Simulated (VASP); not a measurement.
**AlB2As3: relaxation of cell and atoms with PBE**

The system is AlB2As3.

```
CELL_PARAMETERS angstrom
-2.88493 2.88493 3.47462
2.88493 -2.88493 3.47462
2.88493 2.88493 -3.47462
ATOMIC_POSITIONS crystal
Al 0.00000 0.00000 0.00000
B 0.50000 0.00000 0.50000
B 0.00000 0.50000 0.50000
As 0.75000 0.25000 0.50000
As 0.25000 0.75000 0.50000
As 0.50000 0.50000 0.00000
```

The cell was generated, and may not be a known phase.

```
Program                : VASP 6.6.1
Task                   : relaxation of cell and atoms
Functional             : PBE
Potentials or basis    : VASP PAW PBE potentials, release 64 (Al, B, As)
Cutoff                 : 600 eV
k mesh                 : 4 × 4 × 4
Occupations            : gaussian, width 0.1 eV
Spin                   : no spin polarisation
Dipole correction      : no
Further INCAR settings : ALGO = Normal; EDIFF = 1e-06; IBRION = 2; EDIFFG = -0.04; NSW = 90; ISIF = 3
```

```yaml
Relaxed_volume: 15.05 Å³/atom
Relaxed_cell: a = 5.470 Å, b = 5.470 Å, c = 5.470 Å, α = 131.35°, β = 131.35°, γ = 71.26°
Space_group_after_relaxing_to_0.1_Å: I4/mmm (No. 139)
Energy_gained_by_relaxing: 778.7 meV/atom
Ionic_steps: 12
Pressure_after_relaxing: 0.1 GPa
Band_gap_on_the_k_mesh: zero (bands 12 and 13 overlap by 1.91 eV)
```

Stress tensor (GPa, compression positive):
```
0.02 0.00 0.00
0.00 0.02 0.00
0.00 0.00 0.22
```

The path:
```tsv
step	energy change (eV)	largest force (eV/Å)	pressure (GPa)	volume (Å³)
1	0.0000	0.0000	7.23	115.67
2	-1.3706	0.0000	-7.94	129.66
3	-1.3695	0.0000	-7.50	129.15
4	-2.6322	0.0000	-9.61	115.79
5	-3.9100	0.0000	14.84	81.77
6	-4.2017	0.0000	-7.80	100.40
7	-4.6690	0.0000	-0.70	91.01
8	-4.6658	0.0000	-1.48	91.77
9	-4.6657	0.0000	-0.18	90.44
10	-4.6688	0.0000	-0.82	91.12
11	-4.6718	0.0000	0.43	89.99
12	-4.6723	0.0000	0.09	90.29
```

Final structure:
```xyz
6
Lattice="-2.2533 2.2533 4.4458 2.2533 -2.2533 4.4458 2.2533 2.2533 -4.4458" Properties=species:S:1:pos:R:3 pbc="T T T"
Al    0.0000    0.0000    0.0000
B     0.0000    2.2533    0.0000
B     2.2533    0.0000    0.0000
As    0.0000    2.2533    2.2229
As    2.2533    0.0000    2.2229
As    0.0000    0.0000    4.4458
```

Levels at points of the mesh, in eV from the Fermi level:
| k point | band 10 | band 11 | band 12 | band 13 | band 14 | band 15 |
| --- | --- | --- | --- | --- | --- | --- |
| (0.00, 0.00, 0.00) | -3.17 | -1.42 | -1.42 | -0.53 | 1.95 | 3.78 |
| (0.50, 0.00, 0.00) | -1.64 | -1.33 | -0.59 | -0.49 | 0.00 | 2.11 |
| (0.50, 0.50, 0.00) | -0.57 | 0.38 | 1.38 | 1.92 | 2.89 | 3.02 |
| (0.50, 0.50, 0.50) | -1.29 | -0.16 | 0.03 | 0.03 | 1.01 | 1.66 |

It took 3.8 min on 1 thread of AMD EPYC 9R45 96-Core Processor (Zen 5), with other jobs on the host, peak memory 0.32 GiB.

Caveat: the volume moved by over 15 % at a fixed basis, so the end points are rough.
